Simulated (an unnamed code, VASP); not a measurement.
# ZnCdC4N4 in VASP and in the unnamed code

File INCAR:

```
SYSTEM = ZnCdC4N4
PREC = Accurate
ENCUT = 600
EDIFF = 1E-7
ISMEAR = 0
SIGMA = 0.02
LREAL = .False.
LASPH = .True.
NELM = 100
ALGO = Normal
ISIF = 3
LWAVE = .False.
LCHARG = .False.
GGA = PE
IBRION = 2
NSW = 100
EDIFFG = -0.01
```

File KPOINTS:

```
regular mesh
0
Gamma
  4 4 4
  0 0 0
```

The input POSCAR:

```
ZnCdC4N4
1.0
    6.1872578575      0.0000000000      0.0000000000
    0.0000000000      6.1872578575      0.0000000000
    0.0000000000      0.0000000000      6.1872578575
Zn Cd C N
1 1 4 4
Direct
    0.0000000000      0.0000000000      0.0000000000
    0.5000000000      0.5000000000      0.5000000000
    0.1874622899      0.1874622899      0.1874622899
    0.1874622899      0.8125377101      0.8125377101
    0.8125377101      0.1874622899      0.8125377101
    0.8125377101      0.8125377101      0.1874622899
    0.2959998413      0.2959998413      0.2959998413
    0.2959998413      0.7040001587      0.7040001587
    0.7040001587      0.2959998413      0.7040001587
    0.7040001587      0.7040001587      0.2959998413
```

Input for the unnamed code:

```yaml
crystal:
  lattice:
    - [6.1872578575, 0.0, 0.0]
    - [0.0, 6.1872578575, 0.0]
    - [0.0, 0.0, 6.1872578575]
  atoms:
    - { symbol: Zn, position: [0.0, 0.0, 0.0] }
    - { symbol: Cd, position: [0.5, 0.5, 0.5] }
    - { symbol: C, position: [0.1874622899, 0.1874622899, 0.1874622899] }
    - { symbol: C, position: [0.1874622899, 0.8125377101, 0.8125377101] }
    - { symbol: C, position: [0.8125377101, 0.1874622899, 0.8125377101] }
    - { symbol: C, position: [0.8125377101, 0.8125377101, 0.1874622899] }
    - { symbol: "N", position: [0.2959998413, 0.2959998413, 0.2959998413] }
    - { symbol: "N", position: [0.2959998413, 0.7040001587, 0.7040001587] }
    - { symbol: "N", position: [0.7040001587, 0.2959998413, 0.7040001587] }
    - { symbol: "N", position: [0.7040001587, 0.7040001587, 0.2959998413] }
basis:
  ecutwfc: 420
kpoints:
  mp_grid: { grid: [4, 4, 4] }
hamiltonian:
  xc: pbe
scf:
  occupations: { method: gaussian, width: 0.02 }
output:
  forces: true
  stress: true
  eigenvalues: true
relax:
  adjacent_minimum: "off"
  f_tol: 0.01
  max_steps: 80
  cell: { stress_tol: 0.05 }
```

Alike in both runs: task relaxation of cell and atoms; functional PBE; k mesh 4 × 4 × 4; occupations gaussian, width 0.02 eV; no spin polarisation.

|  | VASP | unnamed code |
| --- | --- | --- |
| version | VASP 6.6.1 | unnamed code |
| potentials or method | VASP PAW PBE potentials, release 64 (Zn, Cd, C, N) | scalar-relativistic, plane waves, PAW |
| plane-wave cutoff (eV) | 600 | 420 |
| valence electrons in the cell | 60 | 68 |

|  | VASP | unnamed code | unnamed code less VASP |
| --- | --- | --- | --- |
| gap on the k mesh at the Fermi level, each at its own relaxed structure (eV) | 6.05 | 6.06 | +0.010 |
| relaxed volume (Å³/atom) | 23.86 | 23.72 | -0.140 |
| relaxed length of the cell vector where the two differ most in proportion (Å) | 6.202 | 6.190 | -0.0122 |

VASP's potentials hold 60 valence electrons a cell and the unnamed code's 68, so a difference there can come from the potentials and not from the codes.

Noted on VASP's run: the standard files for N, O and F lose accuracy on very short bonds.

How long it took:

- unnamed code: 30 s of wall time on 1 thread of an Intel Xeon Platinum 8259CL (Skylake/Cascade Lake), started by `dft run input.yaml --threads 1 --pin off --max-ram 2560MiB --backend cpu --events-out ev --progress --plain --runs-dir out`.

Each run was timed once on a host shared with other jobs, which can slow it. The unnamed code's time covers its whole relaxation, of 3 steps. The unnamed code was a development build. These times show the scale of the cost.
